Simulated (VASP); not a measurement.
# BP in VASP: single point with LDA

Aim: the single point of BP with LDA.

Everything below comes from runs of VASP 6.6.1. Logs are shortened: lines on timing, memory, paths and dates and some standing lists are left out, and cuts for length are marked.

## 1. The cell of the first run

The cell holds a slab with vacuum, 2 atoms: a = 3.123 Å, b = 3.123 Å, c = 18.000 Å, α = 90.00°, β = 90.00°, γ = 120.00°.

## 2. Single point, LDA

File INCAR:

```
  ALGO = Normal
  DIPOL = 0.5 0.5 0.607
  EDIFF = 1E-6
  ENCUT = 420
  GGA_COMPAT = F
  IDIPOL = 3
  ISIF = 2
  ISMEAR = 0
  LASPH = T
  LCHARG = F
  LDIPOL = T
  LREAL = F
  LWAVE = F
  NBANDS = 11
  NELM = 120
  NELMDL = -8
  PREC = Accurate
  SIGMA = 0.04
```

File KPOINTS:

```
k-points
0
Gamma
  12 12 1
```

File POSCAR:

```
BP
1.0
    3.1226977321      0.0000000000      0.0000000000
   -1.5613488661      2.7043355644      0.0000000000
    0.0000000000      0.0000000000     18.0000000000
B P
1 1
Direct
    0.0000000000      0.0000000000      0.6069985873
    0.6666666667      0.3333333333      0.6066744095
```

Potentials or basis: VASP PAW LDA potentials, release 64 (B, P).

The run is started by

```
> cat potpaw_LDA.64/B/POTCAR potpaw_LDA.64/P/POTCAR > POTCAR
> mpirun -np 1 vasp_std > vasp.out
```

OUTCAR:

```text
EDIFF = 1E-6
   ENCUT = 420
   ISIF = 2
   ISMEAR = 0
   LASPH = T
   LREAL = F
   NELM = 120
   NELMDL = -8
   PREC = Accurate

 ion  position               nearest neighbor table
   1  0.000  0.000  0.607-   2 1.80   2 1.80   2 1.80
   2  0.667  0.333  0.607-   1 1.80   1 1.80   1 1.80

  LATTYP: Found a hexagonal cell.
 ALAT       =     3.1226977321
 C/A-ratio  =     5.7642466688

  Lattice vectors:

 A1 = (   3.1226977321,   0.0000000000,   0.0000000000)
 A2 = (  -1.5613488661,   2.7043355644,   0.0000000000)
 A3 = (   0.0000000000,   0.0000000000,  18.0000000000)

Analysis of symmetry for initial positions (statically):
=====================================================================
 Subroutine PRICEL returns:
 Original cell was already a primitive cell.

 Routine SETGRP: Setting up the symmetry group for a
 hexagonal supercell.

 Subroutine GETGRP returns: Found  6 space group operations
 (whereof  6 operations were pure point group operations)
 out of a pool of 24 trial point group operations.

The static configuration has the point symmetry C_3v.

Analysis of symmetry for dynamics (positions and initial velocities):
=====================================================================
 Subroutine PRICEL returns:
 Original cell was already a primitive cell.

 Routine SETGRP: Setting up the symmetry group for a
 hexagonal supercell.

 Subroutine GETGRP returns: Found  6 space group operations
 (whereof  6 operations were pure point group operations)
 out of a pool of 24 trial point group operations.

The dynamic configuration has the point symmetry C_3v.

 Subroutine INISYM returns: Found  6 space group operations
 (whereof  6 operations are pure point group operations),
 and found     1 'primitive' translations

----------------------------------------------------------------------------------------

                                     Primitive cell

  volume of cell :     152.0068

  direct lattice vectors                    reciprocal lattice vectors
     3.122697732  0.000000000  0.000000000     0.320235926  0.184888298  0.000000000
    -1.561348866  2.704335564  0.000000000     0.000000000  0.369776596  0.000000000
     0.000000000  0.000000000 18.000000000     0.000000000  0.000000000  0.055555556

  length of vectors
     3.122697732  3.122697732 18.000000000     0.369776596  0.369776596  0.055555556

  position of ions in fractional coordinates (direct lattice)
     0.000000000  0.000000000  0.606998587
     0.666666667  0.333333333  0.606674410

  ion indices of the primitive-cell ions
   primitive index   ion index
                 1           1
                 2           2

----------------------------------------------------------------------------------------

 KPOINTS: k-points

Automatic generation of k-mesh.
 Grid dimensions read from file:
 generate k-points for:   12   12    1

 Generating k-lattice:

  Cartesian coordinates                     Fractional coordinates (reciprocal lattice)
     0.026686327  0.015407358  0.000000000     0.083333333 -0.000000000  0.000000000
     0.000000000  0.030814716  0.000000000     0.000000000  0.083333333  0.000000000
     0.000000000  0.000000000  0.055555556     0.000000000  0.000000000  1.000000000

  Length of vectors
     0.030814716  0.030814716  0.055555556

  Shift w.r.t. Gamma in fractional coordinates (k-lattice)
     0.000000000  0.000000000  0.000000000

 Subroutine IBZKPT returns following result:
 ===========================================

 Found     19 irreducible k-points:

 Following reciprocal coordinates:
            Coordinates               Weight
  0.000000  0.000000  0.000000      1.000000
  0.083333 -0.000000  0.000000      6.000000
  0.166667 -0.000000  0.000000      6.000000
  0.250000  0.000000  0.000000      6.000000
  0.333333 -0.000000  0.000000      6.000000
  0.416667 -0.000000  0.000000      6.000000
[... 11 lines left out ...]
  0.333333  0.250000  0.000000     12.000000
  0.333333  0.333333  0.000000      2.000000
   k-points           NKPTS =     19   k-points in BZ     NKDIM =     19   number of bands    NBANDS=     11
   number of dos      NEDOS =    301   number of ions     NIONS =      2
   total plane-waves  NPLWV =  69120
   dimension x,y,z NGX =    24 NGY =   24 NGZ =  120
   dimension x,y,z NGXF=    48 NGYF=   48 NGZF=  240
   ions per type =               1   1
   NGX,Y,Z   is equivalent  to a cutoff of  12.78, 12.78, 11.08 a.u.
   NGXF,Y,Z  is equivalent  to a cutoff of  25.55, 25.55, 22.17 a.u.
 SYSTEM =  unknown system
   PREC   = accura    normal or accurate (medium, high low for compatibility)
   ISTART =      0    job   : 0-new  1-cont  2-samecut
   ICHARG =      2    charge: 1-file 2-atom 10-const
   ISPIN  =      1    spin polarized calculation?
   LNONCOLLINEAR =      F non collinear calculations
   LSORBIT =      F    spin-orbit coupling
   LASPH  =      T    aspherical Exc in radial PAW
   ENCUT  =  420.0 eV  30.87 Ry    5.56 a.u.   5.22  5.22 30.08*2*pi/ulx,y,z
   NELM   =    120;   NELMIN=  2; NELMDL= -8     # of ELM steps
   EDIFF  = 0.1E-05   stopping-criterion for ELM
   LREAL  =      F    real-space projection
   EDIFFG = 0.1E-04   stopping-criterion for IOM
   NSW    =      0    number of steps for IOM
   IBRION =     -1    ionic relax: 0-MD 1-quasi-New 2-CG
   NFREE  =      0    steps in history (QN), initial steepest desc. (CG)
   ISIF   =      2    stress and relaxation
   ISYM   =      2    0-nonsym 1-usesym 2-fastsym
   POTIM  = 0.5000    time-step for ionic-motion
   TEBEG  =    0.0;   TEEND  =   0.0 temperature during run
   PSTRESS=    0.0 pullay stress
   NELECT =       8.0000    total number of electrons
   NUPDOWN=      -1.0000    fix difference up-down
   EMIN   =  10.00;   EMAX   =-10.00  energy-range for DOS
   EFERMI =   0.00;   METHOD = LEGACY
   ISMEAR =     0;   SIGMA  =   0.04  broadening in eV -4-tet -1-fermi 0-gaus
   EFERMI_NEDOS =   21; number of points for ismear=-14 and -15
   IALGO  =     38    algorithm
   IMIX   =      4    mixing-type and parameters
     AMIX     =   0.40;   BMIX     =  1.00
     AMIX_MAG =   1.60;   BMIX_MAG =  1.00
  volume/ion in A,a.u.               =      76.00       512.90
  Fermi-wavevector in a.u.,A,eV,Ry     =   0.613504  1.159354  5.121052  0.376387
  Thomas-Fermi vector in A             =   1.670177
   LORBIT       =      0    0 simple, 1 ext, 2 COOP (PROOUT), +10 PAW based schemes
   GGA     = CA    functional components
   LHFCALC =     F    Hartree Fock is set to
   AEXX    =    0.0000 exact exchange contribution
   IVDW    =     0    specifies the selected vdW correction
   LEPSILON=     F    determine dielectric tensor
   LRPA    =     F    only Hartree local field effects (RPA)
 non-spin polarized calculation
 Gauss-broadening in eV      SIGMA  =   0.04
  energy-cutoff  :      420.00
  volume of cell :      152.01
 maximum number of plane-waves:      2988
 NGX is ok and might be reduce to    24
   NGX = 11   NGY = 11   NGZ = 61

 dipolmoment           0.000000      0.000000     -0.000001 electrons x Angstroem

 number of electron       8.0000000 magnetization

 dipolmoment           0.000000      0.000000      0.000227 electrons x Angstroem

 Free energy of the ion-electron system (eV)
  ---------------------------------------------------
  ext. energy  EPLUGINS =         0.00000000
  ---------------------------------------------------
  free energy    TOTEN  =       -13.31812157 eV

  energy without entropy =      -13.31812157  energy(sigma->0) =      -13.31812157

 E-fermi :  -3.0471     XC(G=0):  -2.4704

 val. band max:       -3.2973977073   @ k =   0.3333   0.3333   0.0000
 cond. band min:      -2.5450698039   @ k =   0.3333   0.3333   0.0000
 fundamental gap:      0.7523279034
 Fermi energy:        -3.0471015135

 k-point     1 :       0.0000    0.0000    0.0000
  band No.  band energies     occupation
      1     -17.3733      2.00000
      2      -7.8614      2.00000
      3      -4.9284      2.00000
      4      -4.9284      2.00000
      5       0.2777      0.00000
      6       1.5562      0.00000
      7       1.5562      0.00000
      8       1.6793      0.00000
      9       2.0196      0.00000
     10       3.2520      0.00000
     11       3.3705      0.00000

 k-point     2 :       0.0833   -0.0000    0.0000
  band No.  band energies     occupation
      1     -17.2614      2.00000
      2      -7.7386      2.00000
      3      -5.4596      2.00000
      4      -5.1496      2.00000
      5       0.4052      0.00000
      6       1.3813      0.00000
      7       1.8181      0.00000
      8       2.0166      0.00000
      9       2.1666      0.00000
     10       3.5078      0.00000
     11       3.5658      0.00000

 k-point     3 :       0.1667   -0.0000    0.0000
  band No.  band energies     occupation
      1     -16.9282      2.00000
      2      -7.3728      2.00000
      3      -6.7396      2.00000
      4      -5.6572      2.00000
      5       0.7114      0.00000
      6       1.0699      0.00000
      7       2.2309      0.00000
      8       2.5951      0.00000
      9       3.2364      0.00000
     10       3.7628      0.00000
     11       3.9908      0.00000
[... 197 lines left out ...]
 k-point    18 :       0.3333    0.2500    0.0000
  band No.  band energies     occupation
      1     -13.9426      2.00000
      2     -11.2575      2.00000
      3      -9.4730      2.00000
      4      -3.8860      2.00000
      5      -2.0148      0.00000
      6       3.2548      0.00000
      7       3.4504      0.00000
      8       4.8326      0.00000
      9       6.1137      0.00000
     10       7.0079      0.00000
     11       7.2821      0.00000

 k-point    19 :       0.3333    0.3333    0.0000
  band No.  band energies     occupation
      1     -13.6544      2.00000
      2     -11.2810      2.00000
      3      -9.9922      2.00000
      4      -3.2974      2.00000
      5      -2.5451      0.00000
      6       2.8531      0.00000
      7       4.2524      0.00000
      8       5.2507      0.00000
      9       6.7490      0.00000
     10       7.8727      0.00000
     11       7.9278      0.00000

------------------------ aborting loop because EDIFF is reached ----------------------------------------

 vacuum level on the upper side and lower side of the slab       (xc-potential included)        -0.229        -0.237

  FORCE on cell =-STRESS in cart. coord.  units (eV):
  Direction    XX          YY          ZZ          XY          YZ          ZX
  --------------------------------------------------------------------------------------
  -------------------------------------------------------------------------------------
  Total        1.9553578      1.9553578     -0.0045954     -0.0000000      0.0000000     -0.0000000
  in kB       20.6098009     20.6098009     -0.0484362     -0.0000000      0.0000000     -0.0000000
  external PRESSURE =      13.7237219 kB  Pullay stress =       0.0000000 kB

 VOLUME and BASIS-vectors are now :
 -----------------------------------------------------------------------------
  energy-cutoff  :      420.00
  volume of cell :      152.01
      direct lattice vectors                 reciprocal lattice vectors
     3.122697732  0.000000000  0.000000000     0.320235926  0.184888298  0.000000000
    -1.561348866  2.704335564  0.000000000     0.000000000  0.369776596  0.000000000
     0.000000000  0.000000000 18.000000000     0.000000000  0.000000000  0.055555556

 POSITION                                       TOTAL-FORCE (eV/Angst)
 -----------------------------------------------------------------------------------
      0.00000      0.00000     10.92597         0.000000     -0.000000     -0.015126
      1.56135      0.90145     10.92014        -0.000000      0.000000      0.015126
 -----------------------------------------------------------------------------------
    total drift:                                0.000000     -0.000000     -0.000028

  FREE ENERGIE OF THE ION-ELECTRON SYSTEM (eV)
  ---------------------------------------------------
  free  energy   TOTEN  =       -13.3181215657 eV

  energy  without entropy=      -13.3181215657  energy(sigma->0) =      -13.31812157

 vacuum level on the upper side and lower side of the slab         1.748         1.739
```

Wall time 26 s (1 thread of Intel Xeon 8481C, shared host); peak memory 0.2 GiB.

What came out:

```
Free energy            : -13.3181 eV
Largest force          : 0.015 eV/Å
Band gap on the k mesh : 0.75 eV
```

Forces on the atoms (eV/Å):
```
B    0.000  0.000 -0.015
P    0.000  0.000  0.015
```

Caveat: semilocal functionals underestimate gaps, and a narrow one can read as zero.
